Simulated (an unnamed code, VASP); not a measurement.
**Two plane-wave programs on BeBr3**

```xyz
4
Lattice="-1.9589 1.9589 7.4470 1.9589 -1.9589 7.4470 1.9589 1.9589 -7.4470" Properties=species:S:1:pos:R:3 pbc="T T T"
Be    0.0000    0.0000    0.0000
Br    0.0000    0.0000    7.4470
Br    1.9589    0.0000    3.7235
Br    0.0000    1.9589    3.7235
```

Alike in both runs: functional PBE; k mesh 16 × 16 × 16; occupations gaussian, width 0.1 eV; no spin polarisation.

The unnamed code relaxed the structure, and its values are those at the end. VASP's run is a single point on that final structure, the one shown.

```csv
,VASP,unnamed code
version,VASP 6.6.1,unnamed code
potentials or method,"VASP PAW PBE potentials, release 64 (Be, Br)","scalar-relativistic, plane waves, PAW"
plane-wave cutoff (eV),520,420
valence electrons in the cell,23,23
```

```tsv
	VASP	unnamed code	unnamed code less VASP
gap on the k mesh at the Fermi level (eV)	none	none	-
pressure (GPa)	0.0	0.0	0.00
```

A gap of «none» marks a metal or a gap that the smearing closes.

Time and hardware:

|  | unnamed code | VASP |
| --- | --- | --- |
| wall time | 139 s | not given |
| run on | 1 thread | 1 core |
| processor | Intel Xeon Platinum 8259CL (Skylake/Cascade Lake) | Intel Xeon Platinum 8488C (Sapphire Rapids) |
| launch command | `dft run input.yaml --threads 1 --pin off --max-ram 2560MiB --backend cpu --events-out ev --progress --plain --runs-dir out` | `mpirun -np 1 vasp_std > vasp.out` |

Each time is that of a single run on a host shared with other jobs, which can slow it. The unnamed code's time covers its whole relaxation, of 4 steps. The unnamed code was a development build. These times show the scale of the cost.
